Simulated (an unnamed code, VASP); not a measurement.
## One calculation of YF, two programs

```
CELL_PARAMETERS angstrom
0.00000 2.63644 2.63644
2.63644 0.00000 2.63644
2.63644 2.63644 0.00000
ATOMIC_POSITIONS crystal
Y 0.00000 0.00000 0.00000
F 0.50000 0.50000 0.50000
```

Alike in both runs: task single point; functional PBE; k mesh 6 × 6 × 6; no spin polarisation.

```csv
,VASP,unnamed code
version,VASP 6.6.1,unnamed code
potentials or method,"VASP PAW PBE potentials, release 64 (Y_sv, F), cutoff 600 eV",PAW plane waves
occupations,"fermi-dirac, width 0.1 eV",fermi-dirac
valence electrons in the cell,18,18
```

|  | VASP | unnamed code | unnamed code less VASP |
| --- | --- | --- | --- |
| gap on the k mesh at the Fermi level (eV) | none | none | - |
| pressure (GPa) | -2.7 | -2.5 | +0.21 |

A gap of «none» marks a metal or a gap that the smearing closes.

How long it took:

- unnamed code: 0.94 s of wall time on 1 thread of an Intel Xeon Platinum 8488C (Sapphire Rapids), started by `dft run input.yaml --threads 1 --pin off --max-ram 2560MiB --backend cpu --events-out ev --progress --plain --runs-dir out`.

Each time is that of a single run on a shared host, so it is rough. A time includes anything else that the run computed. The unnamed code was a development build.
